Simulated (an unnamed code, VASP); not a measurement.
## Two plane-wave programs on CdF2

Contents of POSCAR:

```
CdF2
1.0
    0.0000000000      2.6131800000      2.7748200000
    2.6131800000      0.0000000000      2.7748200000
    2.6131800000      2.6131800000      0.0000000000
Cd F
1 2
Direct
    0.0000000000      0.0000000000      0.0000000000
    0.2500000000      0.2500000000      0.2500000000
    0.7500000000      0.7500000000      0.7500000000
```

File INCAR.step1:

```
PREC = Accurate
ENCUT = 770
ISMEAR = 0
SIGMA = 0.05
LREAL = F
LASPH = T
NELM = 120
NBANDS = 24
GGA = PE
ALGO = Normal
EDIFF = 1E-5
LWAVE = T
LCHARG = F
GGA_COMPAT = F
```

INCAR.step2

```
PREC = Accurate
ENCUT = 770
EDIFF = 1E-6
ISMEAR = 0
SIGMA = 0.05
LREAL = F
LASPH = T
NELM = 120
ALGO = Normal
ISIF = 2
LWAVE = F
LCHARG = F
METAGGA = R2SCAN
LMIXTAU = T
NBANDS = 24
ISTART = 1
GGA_COMPAT = F
```

The input KPOINTS:

```
regular mesh
0
Gamma
  8 8 8
```

Input for the unnamed code:

```yaml
crystal:
  lattice:
    - [0.0, 2.61318, 2.77482]
    - [2.61318, 0.0, 2.77482]
    - [2.61318, 2.61318, 0.0]
  atoms:
    - { symbol: Cd, position: [0.0, 0.0, 0.0] }
    - { symbol: F, position: [0.25, 0.25, 0.25] }
    - { symbol: F, position: [0.75, 0.75, 0.75] }
basis:
  ecutwfc: 500
kpoints:
  mp_grid: { grid: [8, 8, 8] }
hamiltonian:
  xc: r2scan
scf:
  occupations: { method: gaussian, width: 0.05 }
output:
  forces: true
  stress: true
  eigenvalues: true
```

Change from the starting cell: strain -0.030 along x and y, +0.030 along z, atoms carried along.

Alike in both runs: task single point; functional r2SCAN; k mesh 8 × 8 × 8; occupations gaussian, width 0.05 eV; no spin polarisation.

```csv
,VASP,unnamed code
version,VASP 6.6.1,unnamed code
potentials or method,"VASP PAW PBE potentials, release 64 (Cd_sv_GW, F)","scalar-relativistic, plane waves, PAW"
plane-wave cutoff (eV),770,500
valence electrons in the cell,34,34
```

The unnamed code gave:

```
gap on the k mesh at the Fermi level (eV)                     : 3.81
least direct gap on the mesh (eV)                             : 4.23
pressure (GPa)                                                : 3.8
traceless stress, the component that is largest in VASP (GPa) : -4.74
```

**Question.** Which values does VASP return?

**Answer.** gap on the k mesh at the Fermi level (eV): 3.80; least direct gap on the mesh (eV): 4.23; pressure (GPa): 3.3; traceless stress, the component that is largest in VASP (GPa): -4.76.

VASP's potentials were made for PBE, not for r2SCAN. With one functional, cell and mesh, what is left measures potentials, basis and numerics.

Cost of the runs:

- unnamed code: 7.9 s of wall time on 1 thread (processor not recorded), started by `dft run input.yaml --threads 1 --pin off --max-ram 1228MiB --backend cpu --events-out ev --progress --plain --runs-dir out`.

Each run was timed once on a host shared with other jobs, which can slow it. A run may also have computed things that aren't shown. The unnamed code was a development build. These times show the scale of the cost.
